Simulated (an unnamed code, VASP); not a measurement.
Bi2Se3 in VASP and in the unnamed code

File INCAR:

```
SYSTEM = Bi2Se3
ALGO = Normal ; EDIFF = 1E-8
ENCUT = 520 ; GGA = PS
ISIF = 2 ; ISMEAR = -1
LASPH = .True. ; LCHARG = .False.
LEFG = .True. ; LREAL = .False.
LWAVE = .False. ; NBANDS = 32
NELM = 80 ; PREC = Accurate
SIGMA = 0.03
```

KPOINTS

```
k-points
0
Gamma
  6 6 6
  0 0 0
```

POSCAR

```
Bi2Se3
1.0
    1.9640861900      1.0798123836      9.5126552003
   -2.1789124036      1.1212423696      9.5540851862
   -0.0715336865     -2.4874146533      9.5692496135
Bi Se
2 3
Direct
    0.4008000000      0.4008000000      0.4008000000
    0.5992000000      0.5992000000      0.5992000000
    0.0000000000      0.0000000000      0.0000000000
    0.2117000000      0.2117000000      0.2117000000
    0.7883000000      0.7883000000      0.7883000000
```

Input for the unnamed code:

```yaml
crystal:
  lattice:
    - [1.96408619, 1.0798123836, 9.5126552003]
    - [-2.1789124036, 1.1212423696, 9.5540851862]
    - [-0.0715336865, -2.4874146533, 9.5692496135]
  atoms:
    - { symbol: Bi, position: [0.4008, 0.4008, 0.4008] }
    - { symbol: Bi, position: [0.5992, 0.5992, 0.5992] }
    - { symbol: Se, position: [0.0, 0.0, 0.0] }
    - { symbol: Se, position: [0.2117, 0.2117, 0.2117] }
    - { symbol: Se, position: [0.7883, 0.7883, 0.7883] }
kpoints:
  mp_grid: { grid: [6, 6, 6] }
scf:
  occupations: { method: fermi_dirac, width: 0.03 }
hamiltonian:
  xc: pbesol
  pseudopotentials: { kind: all_electron, datasets: crystal }
output:
  forces: true
  stress: true
  eigenvalues: true
  efg: { contact_densities: true }
```

Change from the starting cell: equal xy, yz and zx shear strains of -2 %, crystal datasets.

Alike in both runs: task electric field gradients; functional PBEsol; k mesh 6 × 6 × 6; occupations fermi-dirac, width 0.03 eV; no spin polarisation.

```csv
,VASP,unnamed code
version,VASP 6.6.1,unnamed code
potentials or method,"VASP PAW PBE potentials, release 64 (Bi_d, Se), cutoff 520 eV","all-electron PAW with datasets made for the crystal, scalar-relativistic"
```

```tsv
	VASP	unnamed code	unnamed code less VASP
pressure (GPa)	-0.3	-0.3	-0.04
traceless stress, the component that is largest in VASP (GPa)	1.18	1.18	-0.004
rms of the force components (eV/Å)	0.106	0.101	-0.0050
size of Vzz on the site where it differs most (V/Å²)	73.4	76.9	+3.51
```

VASP's potentials were made for PBE, not for PBEsol. Atom by atom the forces differ by 0.007 eV/Å (rms over components). The unnamed code ran all-electron here, and VASP with PAW potentials.

Neither program's run includes spin-orbit coupling.

Time and hardware:

- unnamed code: 28 s of wall time on 2 threads of an Arm Neoverse V1, started by `dft run input.yaml --threads 2 --pin off --max-ram 8192MiB --backend cpu --events-out ev --progress --plain --runs-dir out`.

Each run was timed once on a host shared with other jobs, which can slow it. A run may also have computed things that aren't shown. The unnamed code was a development build.
